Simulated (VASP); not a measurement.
# Al (Pm-3m) in VASP: notebook

The runs below take Al through single point, with PBE.

All numbers are computed with VASP 6.6.1; they aren't measurements. Logs are shortened: lines on timing, memory, paths and dates and some standing lists are left out, and cuts for length are marked.

**1. The cell of the first run**

The structure is cubic, space group Pm-3m (No. 221). The conventional cell has a = 2.765 Å, b = 2.765 Å, c = 2.765 Å, α = 90.00°, β = 90.00°, γ = 90.00°. Within 3.6 Å of Al (site symmetry m-3m) lie 6 Al at 2.77 Å.

**2. Single point, PBE (volume scaled by 1.05)**

Contents of INCAR:

```
PREC = Accurate
ENCUT = 520
EDIFF = 1E-6
ISMEAR = -1
SIGMA = 0.05
LREAL = False
LASPH = True
NELM = 100
ALGO = Normal
ISIF = 2
LWAVE = False
LCHARG = True
GGA = PE
LELF = True
LVHAR = True
NBANDS = 8
```

Contents of KPOINTS:

```
Automatic mesh
0
Gamma
  15 15 15
```

Contents of POSCAR:

```
Al
1.0
    2.7654271018      0.0000000000      0.0000000000
    0.0000000000      2.7654271018      0.0000000000
    0.0000000000      0.0000000000      2.7654271018
Al
1
Direct
    0.0000000000      0.0000000000      0.0000000000
```

Potentials or basis: VASP PAW PBE potentials, release 64 (Al).

The run is started by

```
$ cat potpaw_PBE.64/Al/POTCAR > POTCAR
$ mpirun -np 1 vasp_std > vasp.out
```

OUTCAR:

```text
PREC = Accurate
   ENCUT = 520
   EDIFF = 1E-6
   ISMEAR = -1
   LREAL = False
   LASPH = True
   NELM = 100
   ISIF = 2
   GGA = PE

 ion  position               nearest neighbor table
   1  0.000  0.000  0.000-

  LATTYP: Found a simple cubic cell.
 ALAT       =     2.7654271018

  Lattice vectors:

 A1 = (   2.7654271018,   0.0000000000,   0.0000000000)
 A2 = (   0.0000000000,   2.7654271018,   0.0000000000)
 A3 = (   0.0000000000,   0.0000000000,   2.7654271018)

Analysis of symmetry for initial positions (statically):
=====================================================================
 Subroutine PRICEL returns:
 Original cell was already a primitive cell.

 Routine SETGRP: Setting up the symmetry group for a
 simple cubic supercell.

 Subroutine GETGRP returns: Found 48 space group operations
 (whereof 48 operations were pure point group operations)
 out of a pool of 48 trial point group operations.

The static configuration has the point symmetry O_h .

Analysis of symmetry for dynamics (positions and initial velocities):
=====================================================================
 Subroutine PRICEL returns:
 Original cell was already a primitive cell.

 Routine SETGRP: Setting up the symmetry group for a
 simple cubic supercell.

 Subroutine GETGRP returns: Found 48 space group operations
 (whereof 48 operations were pure point group operations)
 out of a pool of 48 trial point group operations.

The dynamic configuration has the point symmetry O_h .

 Subroutine INISYM returns: Found 48 space group operations
 (whereof 48 operations are pure point group operations),
 and found     1 'primitive' translations

----------------------------------------------------------------------------------------

                                     Primitive cell

  volume of cell :      21.1488

  direct lattice vectors                    reciprocal lattice vectors
     2.765427102  0.000000000  0.000000000     0.361607796  0.000000000  0.000000000
     0.000000000  2.765427102  0.000000000     0.000000000  0.361607796  0.000000000
     0.000000000  0.000000000  2.765427102     0.000000000  0.000000000  0.361607796

  length of vectors
     2.765427102  2.765427102  2.765427102     0.361607796  0.361607796  0.361607796

  position of ions in fractional coordinates (direct lattice)
     0.000000000  0.000000000  0.000000000

  ion indices of the primitive-cell ions
   primitive index   ion index
                 1           1

----------------------------------------------------------------------------------------

 KPOINTS: Automatic mesh

Automatic generation of k-mesh.
 Grid dimensions read from file:
 generate k-points for:   15   15   15

 Generating k-lattice:

  Cartesian coordinates                     Fractional coordinates (reciprocal lattice)
     0.024107186  0.000000000  0.000000000     0.066666667  0.000000000  0.000000000
     0.000000000  0.024107186  0.000000000     0.000000000  0.066666667  0.000000000
     0.000000000  0.000000000  0.024107186     0.000000000  0.000000000  0.066666667

  Length of vectors
     0.024107186  0.024107186  0.024107186

  Shift w.r.t. Gamma in fractional coordinates (k-lattice)
     0.000000000  0.000000000  0.000000000

 Subroutine IBZKPT returns following result:
 ===========================================

 Found    120 irreducible k-points:

 Following reciprocal coordinates:
            Coordinates               Weight
  0.000000  0.000000  0.000000      1.000000
  0.066667  0.000000  0.000000      6.000000
  0.133333  0.000000  0.000000      6.000000
  0.200000  0.000000  0.000000      6.000000
  0.266667  0.000000  0.000000      6.000000
  0.333333  0.000000  0.000000      6.000000
[... 16 lines left out ...]
  0.266667  0.200000  0.000000     24.000000
  0.333333  0.200000  0.000000     24.000000
 [... further k-points ...]
   k-points           NKPTS =    120   k-points in BZ     NKDIM =    120   number of bands    NBANDS=      8
   number of dos      NEDOS =    301   number of ions     NIONS =      1
   total plane-waves  NPLWV =  13824
   dimension x,y,z NGX =    24 NGY =   24 NGZ =   24
   dimension x,y,z NGXF=    48 NGYF=   48 NGZF=   48
   ions per type =               1
   NGX,Y,Z   is equivalent  to a cutoff of  14.43, 14.43, 14.43 a.u.
   NGXF,Y,Z  is equivalent  to a cutoff of  28.86, 28.86, 28.86 a.u.
 SYSTEM =  unknown system
   PREC   = accura    normal or accurate (medium, high low for compatibility)
   ISTART =      0    job   : 0-new  1-cont  2-samecut
   ICHARG =      2    charge: 1-file 2-atom 10-const
   ISPIN  =      1    spin polarized calculation?
   LNONCOLLINEAR =      F non collinear calculations
   LSORBIT =      F    spin-orbit coupling
   LASPH  =      T    aspherical Exc in radial PAW
   ENCUT  =  520.0 eV  38.22 Ry    6.18 a.u.   5.14  5.14  5.14*2*pi/ulx,y,z
   NELM   =    100;   NELMIN=  2; NELMDL= -5     # of ELM steps
   EDIFF  = 0.1E-05   stopping-criterion for ELM
   LREAL  =      F    real-space projection
   EDIFFG = 0.1E-04   stopping-criterion for IOM
   NSW    =      0    number of steps for IOM
   IBRION =     -1    ionic relax: 0-MD 1-quasi-New 2-CG
   NFREE  =      0    steps in history (QN), initial steepest desc. (CG)
   ISIF   =      2    stress and relaxation
   ISYM   =      2    0-nonsym 1-usesym 2-fastsym
   POTIM  = 0.5000    time-step for ionic-motion
   TEBEG  =    0.0;   TEEND  =   0.0 temperature during run
   PSTRESS=    0.0 pullay stress
   NELECT =       3.0000    total number of electrons
   NUPDOWN=      -1.0000    fix difference up-down
   EMIN   =  10.00;   EMAX   =-10.00  energy-range for DOS
   EFERMI =   0.00;   METHOD = LEGACY
   ISMEAR =    -1;   SIGMA  =   0.05  broadening in eV -4-tet -1-fermi 0-gaus
   EFERMI_NEDOS =   21; number of points for ismear=-14 and -15
   IALGO  =     38    algorithm
   IMIX   =      4    mixing-type and parameters
     AMIX     =   0.40;   BMIX     =  1.00
     AMIX_MAG =   1.60;   BMIX_MAG =  1.00
  volume/ion in A,a.u.               =      21.15       142.72
  Fermi-wavevector in a.u.,A,eV,Ry     =   0.853794  1.613436  9.918157  0.728964
  Thomas-Fermi vector in A             =   1.970291
   LORBIT       =      0    0 simple, 1 ext, 2 COOP (PROOUT), +10 PAW based schemes
   GGA     = PE    functional components
   LHFCALC =     F    Hartree Fock is set to
   AEXX    =    0.0000 exact exchange contribution
   IVDW    =     0    specifies the selected vdW correction
   LEPSILON=     F    determine dielectric tensor
   LRPA    =     F    only Hartree local field effects (RPA)
 non-spin polarized calculation
  energy-cutoff  :      520.00
  volume of cell :       21.15
 maximum number of plane-waves:       587
 NGX is ok and might be reduce to    24
   NGX = 11   NGY = 11   NGZ = 11

 number of electron       3.0000000 magnetization

 Free energy of the ion-electron system (eV)
  ---------------------------------------------------
  ext. energy  EPLUGINS =         0.00000000
  ---------------------------------------------------
  free energy    TOTEN  =        -3.37121389 eV

  energy without entropy =       -3.36845074  energy(sigma->0) =       -3.36983232

 E-fermi :   5.2182     XC(G=0):  -9.2570

 val. band max:        5.1548489413   @ k =   0.4000   0.4000   0.0667
 cond. band min:       5.2964283757   @ k =   0.4000   0.2667   0.2667
 fundamental gap:      0.1415794345
 Fermi energy:         5.2182254351

 k-point     1 :       0.0000    0.0000    0.0000
  band No.  band energies     occupation
      1      -4.0326      2.00000
      2      13.1206      0.00000
      3      13.1206      0.00000
      4      14.0203      0.00000
      5      14.0203      0.00000
      6      14.0203      0.00000
      7      20.0405      0.00000
      8      28.5190      0.00000

 k-point     2 :       0.0667    0.0000    0.0000
  band No.  band energies     occupation
      1      -3.9478      2.00000
      2      11.5828      0.00000
      3      13.1919      0.00000
      4      14.0920      0.00000
      5      14.0920      0.00000
      6      15.3867      0.00000
      7      20.4028      0.00000
      8      27.8043      0.00000

 k-point     3 :       0.1333    0.0000    0.0000
  band No.  band energies     occupation
      1      -3.6937      2.00000
      2       9.6587      0.00000
      3      13.4029      0.00000
      4      14.3068      0.00000
      5      14.3068      0.00000
      6      16.7553      0.00000
      7      21.5142      0.00000
      8      26.3123      0.00000

 k-point     4 :       0.2000    0.0000    0.0000
  band No.  band energies     occupation
      1      -3.2720      2.00000
      2       7.7808      0.00000
      3      13.7438      0.00000
      4      14.6635      0.00000
      5      14.6635      0.00000
      6      17.7760      0.00000
      7      23.2187      0.00000
      8      24.6652      0.00000

 k-point     5 :       0.2667    0.0000    0.0000
  band No.  band energies     occupation
      1      -2.6858      2.00000
      2       6.0027      0.00000
      3      14.1937      0.00000
      4      15.1590      0.00000
      5      15.1590      0.00000
      6      18.6405      0.00000
      7      23.0654      0.00000
      8      23.0654      0.00000
[... 177 lines left out ...]
 k-point    22 :       0.2000    0.2000    0.0000
  band No.  band energies     occupation
      1      -2.5142      2.00000
      2       7.8990      0.00000
      3       9.2195      0.00000
      4      15.3018      0.00000
      5      16.3445      0.00000
      6      20.0613      0.00000
      7      21.8903      0.00000
      8      24.4355      0.00000

 k-point    23 :       0.2667    0.2000    0.0000
  band No.  band energies     occupation
      1      -1.9300      2.00000
      2       6.5962      0.00000
      3       9.2797      0.00000
      4      15.7929      0.00000
      5      16.4126      0.00000
      6      18.8878      0.00000
      7      23.0702      0.00000
      8      23.5649      0.00000

 k-point    24 :       0.3333    0.2000    0.0000
  band No.  band energies     occupation
      1      -1.1880      2.00000
      2       5.0268      1.95741
      3       9.8631      0.00000
      4      15.7107      0.00000
      5      16.4120      0.00000
      6      18.7227      0.00000
      7      22.1497      0.00000
      8      23.4082      0.00000

 [... further k-points ...]

------------------------ aborting loop because EDIFF is reached ----------------------------------------

  FORCE on cell =-STRESS in cart. coord.  units (eV):
  Direction    XX          YY          ZZ          XY          YZ          ZX
  --------------------------------------------------------------------------------------
  -------------------------------------------------------------------------------------
  Total       -0.3302012     -0.3302012     -0.3302012      0.0000000     -0.0000000      0.0000000
  in kB      -25.0151225    -25.0151225    -25.0151225      0.0000000     -0.0000000      0.0000000
  external PRESSURE =     -25.0151225 kB  Pullay stress =       0.0000000 kB

 VOLUME and BASIS-vectors are now :
 -----------------------------------------------------------------------------
  energy-cutoff  :      520.00
  volume of cell :       21.15
      direct lattice vectors                 reciprocal lattice vectors
     2.765427102  0.000000000  0.000000000     0.361607796  0.000000000  0.000000000
     0.000000000  2.765427102  0.000000000     0.000000000  0.361607796  0.000000000
     0.000000000  0.000000000  2.765427102     0.000000000  0.000000000  0.361607796

 POSITION                                       TOTAL-FORCE (eV/Angst)
 -----------------------------------------------------------------------------------
      0.00000      0.00000      0.00000         0.000000      0.000000      0.000000
 -----------------------------------------------------------------------------------
    total drift:                                0.000000      0.000000      0.000000

  FREE ENERGIE OF THE ION-ELECTRON SYSTEM (eV)
  ---------------------------------------------------
  free  energy   TOTEN  =        -3.3712138943 eV

  energy  without entropy=       -3.3684507384  energy(sigma->0) =       -3.36983232
```

Wall time 4.6 s (1 thread of Intel Xeon 6975P-C (Granite Rapids), shared host); peak memory 0.14 GiB.

Results:

* Free energy: -3.3712 eV
* Pressure: -2.5 GPa

Caveat: the cell differs from its parent crystal (volume scaled by 1.05).

**3. Single point, PBE**

This run uses another cell than the first one, of 19.64 Å³/atom, 0.929 times its volume.

Contents of INCAR:

```
SYSTEM = Al
PREC     = Accurate       ! precision mode
ENCUT    = 500            ! plane-wave cutoff, eV
EDIFF    = 1E-6           ! SCF threshold, eV
ISMEAR   = 0              ! smearing method
SIGMA    = 0.025          ! smearing width, eV
LREAL    = .FALSE.        ! projectors in reciprocal space
LASPH    = .TRUE.         ! aspherical terms in the spheres
NELM     = 120            ! most SCF steps
ALGO     = Normal         ! electronic algorithm
ISIF     = 2              ! what is computed and relaxed
LWAVE    = .FALSE.        ! write WAVECAR
LCHARG   = .TRUE.         ! write CHGCAR
GGA      = PE             ! functional
LELF     = .TRUE.         ! ELF
LVHAR    = .TRUE.       
NBANDS   = 8              ! bands
GGA_COMPAT= .FALSE.
```

Contents of KPOINTS:

```
Automatic mesh
0
Gamma
  15 15 15
  0.5 0.5 0.5
```

Contents of POSCAR:

```
Al
1.0
    2.6979505598      0.0000000000      0.0000000000
    0.0000000000      2.6979505598      0.0000000000
    0.0000000000      0.0000000000      2.6979505598
Al
1
Direct
    0.0000000000      0.0000000000      0.0000000000
```

Potentials or basis: VASP PAW PBE potentials, release 64 (Al).

The run is started by

```
$ cat potpaw_PBE.64/Al/POTCAR > POTCAR
$ mpirun -np 1 vasp_std > vasp.out
```

Run time: 13 s. Hardware: 1 thread of AMD EPYC 7R13, shared host; peak memory 0.1 GiB.

The run converged. Its results:

| Property | Result |
| --- | --- |
| Free energy | -3.3674 eV |
| Pressure | 1.6 GPa |

Levels at points of the mesh, in eV from the Fermi level:
```csv
k point,band 1,band 2,band 3,band 4,band 5
"(0.50, 0.50, 0.50)",2.92,2.92,2.92,5.57,5.57
```
